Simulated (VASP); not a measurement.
# Ga2PN (P1) in VASP: single point with PBE

Aim: the single point of Ga2PN with PBE.

All numbers are computed with VASP 6.6.1; they aren't measurements. Logs are shortened: lines on timing, memory, paths and dates and some standing lists are left out, and cuts for length are marked.

## Step 1: The cell of the first run

The typed cell holds 4 atoms: a = 3.064 Å, b = 3.354 Å, c = 6.095 Å, α = 100.75°, β = 90.85°, γ = 115.80°.

## Step 2: Single point, PBE

File INCAR:

```
  PREC = Accurate
  ENCUT = 600
  EDIFF = 1E-6
  ISMEAR = 0
  SIGMA = 0.1
  LREAL = False
  LASPH = True
  NELM = 120
  ALGO = Normal
  ISIF = 2
  LWAVE = False
  LCHARG = False
  GGA = PE
  NBANDS = 26
  GGA_COMPAT = False
```

File KPOINTS:

```
Automatic mesh
0
Gamma
  6 6 4
```

File POSCAR:

```
Ga2PN
1.0
    3.0641475067      0.0000000000      0.0000000000
   -1.4596727540      3.0197694283      0.0000000000
   -0.0905241625     -1.3068809928      5.9523563530
Ga P N
2 1 1
Direct
    0.4277311968      0.8436290946      0.7818909427
    0.2546707249      0.5841019647      0.2018107166
    0.6763536790      0.3034673993      0.5047813051
    0.9745777326      0.9354682082      0.0115170357
```

Potentials or basis: VASP PAW PBE potentials, release 64 (Ga_d, P, N).

Started as:

```console
$ cat potpaw_PBE.64/Ga_d/POTCAR potpaw_PBE.64/P/POTCAR potpaw_PBE.64/N/POTCAR > POTCAR
$ mpirun -np 1 vasp_std > vasp.out
```

OUTCAR:

```text
PREC = Accurate
   ENCUT = 600
   EDIFF = 1E-6
   ISMEAR = 0
   LREAL = False
   LASPH = True
   NELM = 120
   ISIF = 2
   GGA = PE

 ion  position               nearest neighbor table
   1  0.428  0.844  0.782-   4 2.04   4 2.06   3 2.41   3 2.56   3 2.61   2 2.84
   2  0.255  0.584  0.202-   4 2.05   4 2.20   3 2.54   3 2.59   3 2.76   1 2.84
   3  0.676  0.303  0.505-   1 2.41   2 2.54   1 2.56   2 2.59   1 2.61   2 2.76
   4  0.975  0.935  0.012-   1 2.04   2 2.05   1 2.06   2 2.20

  LATTYP: Found a triclinic cell.
 ALAT       =     3.4195535721
 B/A-ratio  =     0.8960665309
 C/A-ratio  =     1.7823401189
 COS(alpha) =     0.0148526696
 COS(beta)  =     0.1963255482
 COS(gamma) =     0.4692059121

  Lattice vectors:

 A1 = (   1.6044747527,   3.0197694283,   0.0000000000)
 A2 = (   3.0641475067,   0.0000000000,   0.0000000000)
 A3 = (   0.0905241625,   1.3068809928,  -5.9523563530)

Analysis of symmetry for initial positions (statically):
=====================================================================
 Subroutine PRICEL returns:
 Original cell was already a primitive cell.

 Routine SETGRP: Setting up the symmetry group for a
 triclinic supercell.

 Subroutine GETGRP returns: Found  1 space group operations
 (whereof  1 operations were pure point group operations)
 out of a pool of  2 trial point group operations.

The static configuration has the point symmetry C_1 .

Analysis of symmetry for dynamics (positions and initial velocities):
=====================================================================
 Subroutine PRICEL returns:
 Original cell was already a primitive cell.

 Routine SETGRP: Setting up the symmetry group for a
 triclinic supercell.

 Subroutine GETGRP returns: Found  1 space group operations
 (whereof  1 operations were pure point group operations)
 out of a pool of  2 trial point group operations.

The dynamic configuration has the point symmetry C_1 .

 Subroutine INISYM returns: Found  1 space group operations
 (whereof  1 operations are pure point group operations),
 and found     1 'primitive' translations

----------------------------------------------------------------------------------------

                                     Primitive cell

  volume of cell :      55.0773

  direct lattice vectors                    reciprocal lattice vectors
     3.064147507  0.000000000  0.000000000     0.326355046  0.157750974  0.039598564
    -1.459672754  3.019769428  0.000000000     0.000000000  0.331151111  0.072706516
    -0.090524163 -1.306880993  5.952356353     0.000000000  0.000000000  0.168000694

  length of vectors
     3.064147507  3.354050081  6.094807520     0.364638221  0.339038782  0.168000694

  position of ions in fractional coordinates (direct lattice)
     0.427731197  0.843629095  0.781890943
     0.254670725  0.584101965  0.201810717
     0.676353679  0.303467399  0.504781305
     0.974577733  0.935468208  0.011517036

  ion indices of the primitive-cell ions
   primitive index   ion index
                 1           1
                 2           2
                 3           3
                 4           4

----------------------------------------------------------------------------------------

 KPOINTS: Automatic mesh

Automatic generation of k-mesh.
 Grid dimensions read from file:
 generate k-points for:    6    6    4

 Generating k-lattice:

  Cartesian coordinates                     Fractional coordinates (reciprocal lattice)
     0.054392508  0.026291829  0.006599761     0.166666667  0.000000000  0.000000000
     0.000000000  0.055191852  0.012117753     0.000000000  0.166666667  0.000000000
     0.000000000  0.000000000  0.042000174     0.000000000  0.000000000  0.250000000

  Length of vectors
     0.060773037  0.056506464  0.042000174

  Shift w.r.t. Gamma in fractional coordinates (k-lattice)
     0.000000000  0.000000000  0.000000000

 Subroutine IBZKPT returns following result:
 ===========================================

 Found     76 irreducible k-points:

 Following reciprocal coordinates:
            Coordinates               Weight
  0.000000  0.000000  0.000000      1.000000
  0.166667 -0.000000  0.000000      2.000000
  0.333333 -0.000000  0.000000      2.000000
  0.500000  0.000000  0.000000      1.000000
  0.000000  0.166667  0.000000      2.000000
  0.166667  0.166667  0.000000      2.000000
[... 16 lines left out ...]
  0.333333 -0.000000  0.250000      2.000000
  0.500000  0.000000  0.250000      2.000000
 [... further k-points ...]
   k-points           NKPTS =     76   k-points in BZ     NKDIM =     76   number of bands    NBANDS=     26
   number of dos      NEDOS =    301   number of ions     NIONS =      4
   total plane-waves  NPLWV =  33600
   dimension x,y,z NGX =    24 NGY =   28 NGZ =   50
   dimension x,y,z NGXF=    48 NGYF=   56 NGZF=  100
   ions per type =               2   1   1
   NGX,Y,Z   is equivalent  to a cutoff of  13.02, 13.88, 13.64 a.u.
   NGXF,Y,Z  is equivalent  to a cutoff of  26.04, 27.76, 27.28 a.u.
 SYSTEM =  unknown system
   PREC   = accura    normal or accurate (medium, high low for compatibility)
   ISTART =      0    job   : 0-new  1-cont  2-samecut
   ICHARG =      2    charge: 1-file 2-atom 10-const
   ISPIN  =      1    spin polarized calculation?
   LNONCOLLINEAR =      F non collinear calculations
   LSORBIT =      F    spin-orbit coupling
   LASPH  =      T    aspherical Exc in radial PAW
   ENCUT  =  600.0 eV  44.10 Ry    6.64 a.u.   6.12  6.70 12.17*2*pi/ulx,y,z
   NELM   =    120;   NELMIN=  2; NELMDL= -5     # of ELM steps
   EDIFF  = 0.1E-05   stopping-criterion for ELM
   LREAL  =      F    real-space projection
   EDIFFG = 0.1E-04   stopping-criterion for IOM
   NSW    =      0    number of steps for IOM
   IBRION =     -1    ionic relax: 0-MD 1-quasi-New 2-CG
   NFREE  =      0    steps in history (QN), initial steepest desc. (CG)
   ISIF   =      2    stress and relaxation
   ISYM   =      2    0-nonsym 1-usesym 2-fastsym
   POTIM  = 0.5000    time-step for ionic-motion
   TEBEG  =    0.0;   TEEND  =   0.0 temperature during run
   PSTRESS=    0.0 pullay stress
   NELECT =      36.0000    total number of electrons
   NUPDOWN=      -1.0000    fix difference up-down
   EMIN   =  10.00;   EMAX   =-10.00  energy-range for DOS
   EFERMI =   0.00;   METHOD = LEGACY
   ISMEAR =     0;   SIGMA  =   0.10  broadening in eV -4-tet -1-fermi 0-gaus
   EFERMI_NEDOS =   21; number of points for ismear=-14 and -15
   IALGO  =     38    algorithm
   IMIX   =      4    mixing-type and parameters
     AMIX     =   0.40;   BMIX     =  1.00
     AMIX_MAG =   1.60;   BMIX_MAG =  1.00
  volume/ion in A,a.u.               =      13.77        92.92
  Fermi-wavevector in a.u.,A,eV,Ry     =   1.420752  2.684832 27.463844  2.018536
  Thomas-Fermi vector in A             =   2.541634
   LORBIT       =      0    0 simple, 1 ext, 2 COOP (PROOUT), +10 PAW based schemes
   GGA     = PE    functional components
   LHFCALC =     F    Hartree Fock is set to
   AEXX    =    0.0000 exact exchange contribution
   IVDW    =     0    specifies the selected vdW correction
   LEPSILON=     F    determine dielectric tensor
   LRPA    =     F    only Hartree local field effects (RPA)
 non-spin polarized calculation
 Gauss-broadening in eV      SIGMA  =   0.10
  energy-cutoff  :      600.00
  volume of cell :       55.08
 maximum number of plane-waves:      1854
   NGX = 13   NGY = 13   NGZ = 25

 number of electron      36.0000005 magnetization

 Free energy of the ion-electron system (eV)
  ---------------------------------------------------
  ext. energy  EPLUGINS =         0.00000000
  ---------------------------------------------------
  free energy    TOTEN  =       -18.82666023 eV

  energy without entropy =      -18.82187811  energy(sigma->0) =      -18.82426917

 E-fermi :   7.2939     XC(G=0): -11.5576

 val. band max:        7.2920127622   @ k =   0.3333   0.1667  -0.0000
 cond. band min:       7.3412934843   @ k =   0.5000  -0.3333   0.2500
 fundamental gap:      0.0492807222
 Fermi energy:         7.2939307347

 k-point     1 :       0.0000    0.0000    0.0000
  band No.  band energies     occupation
      1      -9.2378      2.00000
      2      -7.9350      2.00000
      3      -7.8696      2.00000
      4      -7.8501      2.00000
      5      -7.8063      2.00000
      6      -7.7635      2.00000
[... 18 lines left out ...]
     25      15.1898      0.00000
     26      16.5003      0.00000

 k-point     2 :       0.1667   -0.0000    0.0000
  band No.  band energies     occupation
      1      -9.0649      2.00000
      2      -7.9199      2.00000
      3      -7.8764      2.00000
      4      -7.8484      2.00000
      5      -7.7944      2.00000
      6      -7.7711      2.00000
[... 18 lines left out ...]
     25      15.3825      0.00000
     26      15.9577      0.00000

 k-point     3 :       0.3333   -0.0000    0.0000
  band No.  band energies     occupation
      1      -8.8738      2.00000
      2      -7.9112      2.00000
      3      -7.8895      2.00000
      4      -7.8431      2.00000
      5      -7.8133      2.00000
      6      -7.7646      2.00000
[... 18 lines left out ...]
     25      15.7377      0.00000
     26      16.3719      0.00000

 k-point     4 :       0.5000    0.0000    0.0000
  band No.  band energies     occupation
      1      -8.8447      2.00000
      2      -7.9207      2.00000
      3      -7.8973      2.00000
      4      -7.8585      2.00000
      5      -7.8252      2.00000
      6      -7.7610      2.00000
[... 18 lines left out ...]
     25      16.0304      0.00000
     26      16.4665      0.00000
[... 496 lines left out ...]
      1      -9.0283      2.00000
      2      -7.9254      2.00000
      3      -7.8721      2.00000
      4      -7.8520      2.00000
      5      -7.8045      2.00000
      6      -7.7762      2.00000
[... 18 lines left out ...]
     25      15.1543      0.00000
     26      16.0209      0.00000

 k-point    23 :       0.3333   -0.0000    0.2500
  band No.  band energies     occupation
      1      -8.8690      2.00000
      2      -7.9347      2.00000
      3      -7.8926      2.00000
      4      -7.8374      2.00000
      5      -7.8124      2.00000
      6      -7.7698      2.00000
[... 18 lines left out ...]
     25      15.4315      0.00000
     26      16.8480      0.00000

 k-point    24 :       0.5000    0.0000    0.2500
  band No.  band energies     occupation
      1      -8.8398      2.00000
      2      -7.9425      2.00000
      3      -7.9058      2.00000
      4      -7.8512      2.00000
      5      -7.8228      2.00000
      6      -7.7557      2.00000
[... 18 lines left out ...]
     25      14.5884      0.00000
     26      16.7089      0.00000

 [... further k-points ...]

------------------------ aborting loop because EDIFF is reached ----------------------------------------

  FORCE on cell =-STRESS in cart. coord.  units (eV):
  Direction    XX          YY          ZZ          XY          YZ          ZX
  --------------------------------------------------------------------------------------
  -------------------------------------------------------------------------------------
  Total        0.2213339      0.4884734      0.2661070     -0.0101711     -0.4130442     -0.0778308
  in kB        6.4385204     14.2095100      7.7409533     -0.2958725    -12.0153023     -2.2640693
  external PRESSURE =       9.4629946 kB  Pullay stress =       0.0000000 kB

 VOLUME and BASIS-vectors are now :
 -----------------------------------------------------------------------------
  energy-cutoff  :      600.00
  volume of cell :       55.08
      direct lattice vectors                 reciprocal lattice vectors
     3.064147507  0.000000000  0.000000000     0.326355046  0.157750974  0.039598564
    -1.459672754  3.019769428  0.000000000     0.000000000  0.331151111  0.072706516
    -0.090524163 -1.306880993  5.952356353     0.000000000  0.000000000  0.168000694

 POSITION                                       TOTAL-FORCE (eV/Angst)
 -----------------------------------------------------------------------------------
      0.00843      1.52573      4.65409         0.046969      0.046113     -0.104329
     -0.09052      1.50011      1.20125        -0.053027      0.051768      0.083396
      1.58379      0.25671      3.00464        -0.116537     -0.114482      0.019213
      1.61973      2.80985      0.06855         0.122595      0.016601      0.001720
 -----------------------------------------------------------------------------------
    total drift:                                0.000323      0.000048     -0.001071

  FREE ENERGIE OF THE ION-ELECTRON SYSTEM (eV)
  ---------------------------------------------------
  free  energy   TOTEN  =       -18.8266602279 eV

  energy  without entropy=      -18.8218781136  energy(sigma->0) =      -18.82426917
```

Run time: 3.3 min. Hardware: 1 thread of Intel Xeon 8259CL, shared host; peak memory 0.26 GiB.

Results:

```
Free energy            : -18.8267 eV
Pressure               : 0.9 GPa
Largest force          : 0.164 eV/Å
Band gap on the k mesh : zero (bands 18 and 19 overlap by 3.19 eV)
```

Forces in eV/Å, atoms in the order of the input:
```
Ga   0.047  0.046 -0.104
Ga  -0.053  0.052  0.083
P   -0.117 -0.114  0.019
N    0.123  0.017  0.002
```

Caveat: the k points lie up to 0.38 Å⁻¹ apart, too coarse for converged energies and pressures of a metal.
